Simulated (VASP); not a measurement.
Write the native input for VASP 6.6.1 that does the following.

```
Task                   : electric field gradients
Functional             : PBEsol
Potentials or basis    : VASP PAW PBE potentials, release 64 (Ti_sv)
Cutoff                 : 400 eV
k mesh                 : 17 × 17 × 17
Occupations            : fermi-dirac, width 0.08 eV
Spin                   : no spin polarisation
Dipole correction      : no
Further INCAR settings : ALGO = Normal; EDIFF = 1e-08; NBANDS = 12
```

The structure of Ti lies in POSCAR:

```
Ti
1.0
   -1.6410000000      1.6410000000      1.6245900000
    1.6410000000     -1.6410000000      1.6245900000
    1.6410000000      1.6410000000     -1.6245900000
Ti
1
Direct
    0.0000000000      0.0000000000      0.0000000000
```

This isn't the form of Ti at room conditions, which is hcp.

This cell differs from its parent crystal: zz strain of -1 %.

The input as run:

INCAR

```
SYSTEM = Ti
ALGO = Normal
EDIFF = 1E-8
ENCUT = 400
GGA = PS
GGA_COMPAT = .False.
ISIF = 2
ISMEAR = -1
LASPH = .True.
LCHARG = .False.
LEFG = .True.
LREAL = .False.
LWAVE = .False.
NBANDS = 12
NELM = 120
PREC = Accurate
SIGMA = 0.08
```

KPOINTS

```
k-points
0
Gamma
  17 17 17
  0 0 0
```

Potentials or basis: VASP PAW PBE potentials, release 64 (Ti_sv).

Run with:

```sh
$ cat potpaw_PBE.64/Ti_sv/POTCAR > POTCAR
$ mpirun -np 1 vasp_std > vasp.out
```

Results of the run:

| Item | Value |
| --- | --- |
| Pressure | -6.4 GPa |
| Band gap on the k mesh | zero (bands 6 and 7 overlap by 1.59 eV) |
| Largest electric field gradient by atom | Ti +0.07 V/Å² |

Caveat: the cell differs from its parent crystal (zz strain of -1 %); the cell stands under tension; without QUAD_EFG the Cq values of the log hold for a quadrupole moment of 1 mb, not for the nuclei; the PAW data sets were made with another functional, which shifts forces and pressure a little.

It took 31 s on 1 thread of Intel(R) Xeon(R) Processor (Emerald Rapids), on a shared host, peak memory 0.16 GiB.
